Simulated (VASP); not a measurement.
**C: single point with PBEsol**

The system is C.

```xyz
10
Lattice="-2.1294 -1.2294 0.0089 1.3950 0.0000 -3.6324 4.9809 -9.0158 1.7926" Properties=species:S:1:pos:R:3 pbc="T T T"
C    -1.2091   -1.5983   -0.3575
C     0.9203   -2.8277   -0.3663
C     3.0497   -4.0571   -0.3752
C     3.0497   -6.5160   -0.3752
C     5.1791   -7.7454   -0.3841
C     3.0743   -8.9749    3.2510
C     0.2105   -1.5983   -0.3637
C     0.2105   -4.0571   -0.3637
C     2.3399   -5.2866   -0.3725
C     4.4693   -6.5160   -0.3814
```

This cell differs from its parent crystal: the part above a cut slid along it.

```json
{"Program": "VASP 6.6.1", "Task": "single point", "Functional": "PBEsol", "Potentials or basis": "VASP PAW PBE potentials, release 64 (C)", "Cutoff": "520 eV", "k mesh": "11 × 7 × 3", "Occupations": "gaussian, width 0.05 eV", "Spin": "no spin polarisation"}
```

```json
{
  "Pressure": "-1.5 GPa",
  "Largest force": "1.661 eV/Å",
  "Band gap on the k mesh": "zero (bands 20 and 21 overlap by 0.32 eV)"
}
```

Forces on the atoms (eV/Å):
```
C   -0.438 -0.815  1.379
C    0.119 -0.420 -0.076
C   -0.040  0.059  0.006
C   -0.011  0.017  0.007
C    0.577 -0.948 -0.240
C    0.438  0.815 -1.379
C   -0.577  0.948  0.240
C    0.011 -0.017 -0.007
C    0.040 -0.059 -0.006
C   -0.119  0.420  0.076
```

Stress tensor (GPa, compression positive):
```
-1.95  1.43 -1.80
 1.43  1.79 -6.42
-1.80 -6.42 -4.48
```

Levels at points of the mesh, in eV from the Fermi level:
| k point | band 18 | band 19 | band 20 | band 21 | band 22 | band 23 |
| --- | --- | --- | --- | --- | --- | --- |
| (0.00, 0.00, 0.00) | -3.06 | -1.97 | -1.26 | 0.82 | 2.50 | 4.15 |

Wall time 4.1 min on 1 thread of Oxide Virtual Turin-like Processor, with other jobs on the host, peak memory 0.31 GiB.

Caveat: the cell differs from its parent crystal (the part above a cut slid along it); the stress differs along the axes, from -4 to 2 GPa; the PAW data sets were made with another functional, which shifts forces and pressure a little.
